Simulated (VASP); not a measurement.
# Zn2Cd3S5 (I-4m2) in VASP: single point with PBE

Aim: the single point of Zn2Cd3S5 with PBE.

All numbers are computed with VASP 6.6.1; they aren't measurements. Logs are shortened: lines on timing, memory, paths and dates and some standing lists are left out, and cuts for length are marked.

## Step 1: The cell of the first run

It takes space group I-4m2 (No. 119, tetragonal). Conventional cell: a = 4.035 Å, b = 4.035 Å, c = 28.918 Å, α = 90.00°, β = 90.00°, γ = 90.00°. Zn (site symmetry 2mm) has 4 S at 2.39 Å within 3.2 Å. Within 3.4 Å of Cd (site symmetry 2mm) lie 4 S at 2.55 Å. Within 3.4 Å of Cd (site symmetry -4m2) lie 4 S at 2.55 Å. S (site symmetry 2mm) has 2 Zn at 2.39 Å and 2 Cd at 2.55 Å within 3.2 Å. Within 3.4 Å of S (site symmetry -4m2) lie 4 Cd at 2.55 Å. S (site symmetry 2mm) has 2 Zn at 2.39 Å and 2 Cd at 2.55 Å within 3.2 Å.

## Step 2: Single point, PBE

Input file INCAR:

```
SYSTEM = Zn2Cd3S5
PREC = Accurate ; ENCUT = 520
EDIFF = 1E-6 ; ISMEAR = 0
SIGMA = 0.1 ; LREAL = .FALSE.
LASPH = .TRUE. ; NELM = 100
ALGO = Normal ; ISIF = 2
LWAVE = .FALSE. ; LCHARG = .FALSE.
GGA = PE ; NBANDS = 56
```

Input file KPOINTS:

```
Automatic mesh
0
G
  4 4 4
  0 0 0
```

Input file POSCAR:

```
Zn2Cd3S5
1.0
    0.0000000000     -4.0348623678      0.0000000000
    4.0348623678      0.0000000000      0.0000000000
   -2.0174311839      2.0174311839     14.4589518545
Zn Cd S
2 3 5
Direct
    0.5981011859      0.5981011859      0.1962023717
    0.4018988141      0.4018988141      0.8037976283
    0.1962101252      0.1962101252      0.3924202504
    0.8037898748      0.8037898748      0.6075797496
    1.0000000000      1.0000000000      1.0000000000
    0.1421888724      0.6421888724      0.2843777447
    0.7500000000      0.2500000000      0.5000000000
    0.3578111276      0.8578111276      0.7156222553
    0.9459943019      0.4459943019      0.8919886038
    0.5540056981      0.0540056981      0.1080113962
```

Potentials or basis: VASP PAW PBE potentials, release 64 (Zn, Cd, S).

Launch:

```sh
$ cat potpaw_PBE.64/Zn/POTCAR potpaw_PBE.64/Cd/POTCAR potpaw_PBE.64/S/POTCAR > POTCAR
$ mpirun -np 1 vasp_std > vasp.out
```

OUTCAR:

```text
SYSTEM = Zn2Cd3S5
   PREC = Accurate
   ENCUT = 520
   EDIFF = 1E-6
   ISMEAR = 0
   LREAL = .FALSE.
   LASPH = .TRUE.
   NELM = 100
   ISIF = 2
   GGA = PE

 ion  position               nearest neighbor table
   1  0.598  0.598  0.196-   6 2.39   6 2.39  10 2.39  10 2.39
   2  0.402  0.402  0.804-   8 2.39   8 2.39   9 2.39   9 2.39
   3  0.196  0.196  0.392-   7 2.55   7 2.55   6 2.55   6 2.55
   4  0.804  0.804  0.608-   7 2.55   7 2.55   8 2.55   8 2.55
   5  0.000  0.000  0.000-  10 2.55   9 2.55  10 2.55   9 2.55
   6  0.142  0.642  0.284-   1 2.39   1 2.39   3 2.55   3 2.55
   7  0.750  0.250  0.500-   3 2.55   4 2.55   4 2.55   3 2.55
   8  0.358  0.858  0.716-   2 2.39   2 2.39   4 2.55   4 2.55
   9  0.946  0.446  0.892-   2 2.39   2 2.39   5 2.55   5 2.55
  10  0.554  0.054  0.108-   1 2.39   1 2.39   5 2.55   5 2.55

  LATTYP: Found a body centered tetragonal cell.
 ALAT       =     4.0348623678
 C/A-ratio  =     7.1670111823

  Lattice vectors:

 A1 = (  -2.0174311839,  -2.0174311839, -14.4589518545)
 A2 = (   2.0174311839,   2.0174311839, -14.4589518545)
 A3 = (   2.0174311839,  -2.0174311839,  14.4589518545)

Analysis of symmetry for initial positions (statically):
=====================================================================
 Subroutine PRICEL returns:
 Original cell was already a primitive cell.

 Routine SETGRP: Setting up the symmetry group for a
 body centered tetragonal supercell.

 Subroutine GETGRP returns: Found  8 space group operations
 (whereof  8 operations were pure point group operations)
 out of a pool of 16 trial point group operations.

The static configuration has the point symmetry D_2d.

Analysis of symmetry for dynamics (positions and initial velocities):
=====================================================================
 Subroutine PRICEL returns:
 Original cell was already a primitive cell.

 Routine SETGRP: Setting up the symmetry group for a
 body centered tetragonal supercell.

 Subroutine GETGRP returns: Found  8 space group operations
 (whereof  8 operations were pure point group operations)
 out of a pool of 16 trial point group operations.

The dynamic configuration has the point symmetry D_2d.

 Subroutine INISYM returns: Found  8 space group operations
 (whereof  8 operations are pure point group operations),
 and found     1 'primitive' translations

[... 103 lines left out ...]
   NFREE  =      0    steps in history (QN), initial steepest desc. (CG)
   ISIF   =      2    stress and relaxation
   ISYM   =      2    0-nonsym 1-usesym 2-fastsym
   POTIM  = 0.5000    time-step for ionic-motion
   TEBEG  =    0.0;   TEEND  =   0.0 temperature during run
   PSTRESS=    0.0 pullay stress
   NELECT =      90.0000    total number of electrons
   NUPDOWN=      -1.0000    fix difference up-down
   EMIN   =  10.00;   EMAX   =-10.00  energy-range for DOS
   EFERMI =   0.00;   METHOD = LEGACY
   ISMEAR =     0;   SIGMA  =   0.10  broadening in eV -4-tet -1-fermi 0-gaus
   EFERMI_NEDOS =   21; number of points for ismear=-14 and -15
   IALGO  =     38    algorithm
   IMIX   =      4    mixing-type and parameters
     AMIX     =   0.40;   BMIX     =  1.00
     AMIX_MAG =   1.60;   BMIX_MAG =  1.00
  volume/ion in A,a.u.               =      23.54       158.85
  Fermi-wavevector in a.u.,A,eV,Ry     =   1.188204  2.245379 19.209088  1.411828
  Thomas-Fermi vector in A             =   2.324338
   LORBIT       =      0    0 simple, 1 ext, 2 COOP (PROOUT), +10 PAW based schemes
   GGA     = PE    functional components
   LHFCALC =     F    Hartree Fock is set to
   AEXX    =    0.0000 exact exchange contribution
   IVDW    =     0    specifies the selected vdW correction
   LEPSILON=     F    determine dielectric tensor
   LRPA    =     F    only Hartree local field effects (RPA)
 non-spin polarized calculation
 Gauss-broadening in eV      SIGMA  =   0.10
  energy-cutoff  :      520.00
  volume of cell :      235.39
 maximum number of plane-waves:      6382
   NGX = 15   NGY = 15   NGZ = 55

 number of electron      90.0000015 magnetization

 Free energy of the ion-electron system (eV)
  ---------------------------------------------------
  ext. energy  EPLUGINS =         0.00000000
  ---------------------------------------------------
  free energy    TOTEN  =       -31.92194423 eV

  energy without entropy =      -31.92194423  energy(sigma->0) =      -31.92194423

 E-fermi :   1.7705     XC(G=0):  -9.1717

 val. band max:        1.3450158986   @ k =   0.0000   0.0000   0.0000
 cond. band min:       2.6267123038   @ k =   0.0000   0.0000   0.0000
 fundamental gap:      1.2816964052
 Fermi energy:         1.7704508600

 k-point     1 :       0.0000    0.0000    0.0000
  band No.  band energies     occupation
      1     -11.1518      2.00000
      2     -11.0030      2.00000
      3     -10.7290      2.00000
      4     -10.4249      2.00000
      5     -10.3843      2.00000
      6      -6.2965      2.00000
[... 756 lines left out ...]
     55       7.4260      0.00000
     56       8.1420      0.00000

------------------------ aborting loop because EDIFF is reached ----------------------------------------

  FORCE on cell =-STRESS in cart. coord.  units (eV):
  Direction    XX          YY          ZZ          XY          YZ          ZX
  --------------------------------------------------------------------------------------
  -------------------------------------------------------------------------------------
  Total        0.4766254      0.4766254      0.3168950      0.0000000     -0.0000000      0.0000000
  in kB        3.2440943      3.2440943      2.1569082      0.0000000     -0.0000000      0.0000000
  external PRESSURE =       2.8816989 kB  Pullay stress =       0.0000000 kB

 VOLUME and BASIS-vectors are now :
 -----------------------------------------------------------------------------
  energy-cutoff  :      520.00
  volume of cell :      235.39
      direct lattice vectors                 reciprocal lattice vectors
     0.000000000 -4.034862368  0.000000000     0.000000000 -0.247839928  0.034580653
     4.034862368  0.000000000  0.000000000     0.247839928  0.000000000  0.034580653
    -2.017431184  2.017431184 14.458951855     0.000000000  0.000000000  0.069161306

 POSITION                                       TOTAL-FORCE (eV/Angst)
 -----------------------------------------------------------------------------------
      2.01743     -2.01743      2.83688         0.000000      0.000000     -0.000677
     -0.00000      0.00000     11.62207         0.000000      0.000000      0.000677
     -0.00000      0.00000      5.67399         0.000000      0.000000     -0.002490
      2.01743     -2.01743      8.78497         0.000000      0.000000      0.002490
      0.00000      0.00000      0.00000         0.000000      0.000000      0.000000
      2.01743     -0.00000      4.11180         0.000000     -0.000000     -0.028441
      0.00000     -2.01743      7.22948         0.000000      0.000000      0.000000
      2.01743      0.00000     10.34715        -0.000000      0.000000      0.028441
      0.00000     -2.01743     12.89722        -0.000000      0.000000     -0.028233
      0.00000     -2.01743      1.56173         0.000000     -0.000000      0.028233
 -----------------------------------------------------------------------------------
    total drift:                               -0.000000     -0.000000     -0.000000

  FREE ENERGIE OF THE ION-ELECTRON SYSTEM (eV)
  ---------------------------------------------------
  free  energy   TOTEN  =       -31.9219442337 eV

  energy  without entropy=      -31.9219442337  energy(sigma->0) =      -31.92194423
```

stdout:

```text
POSCAR found type information on POSCAR ZnCdS
 POSCAR found :  3 types and      10 ions
 scaLAPACK will be used
 LDA part: xc-table for (Slater+PW92), standard interpolation
 POSCAR, INCAR and KPOINTS ok, starting setup
 FFT: planning ... GRIDC
 FFT: planning ... GRID_SOFT
 FFT: planning ... GRID
 WAVECAR not read
 entering main loop
```

It took 2.6 min on 1 thread of Intel Xeon Platinum 8488C (Sapphire Rapids), shared host; peak memory 0.38 GiB.

Results:

```yaml
Free_energy: -31.9219 eV
Pressure: 0.3 GPa
Largest_force: 0.028 eV/Å
Band_gap_on_the_k_mesh: 1.28 eV
```

Forces in eV/Å, atoms in the order of the input:
```
Zn   0.000  0.000 -0.001
Zn   0.000  0.000  0.001
Cd   0.000  0.000 -0.002
Cd   0.000  0.000  0.002
Cd   0.000  0.000  0.000
S    0.000  0.000 -0.028
S    0.000  0.000  0.000
S    0.000  0.000  0.028
S    0.000  0.000 -0.028
S    0.000  0.000  0.028
```
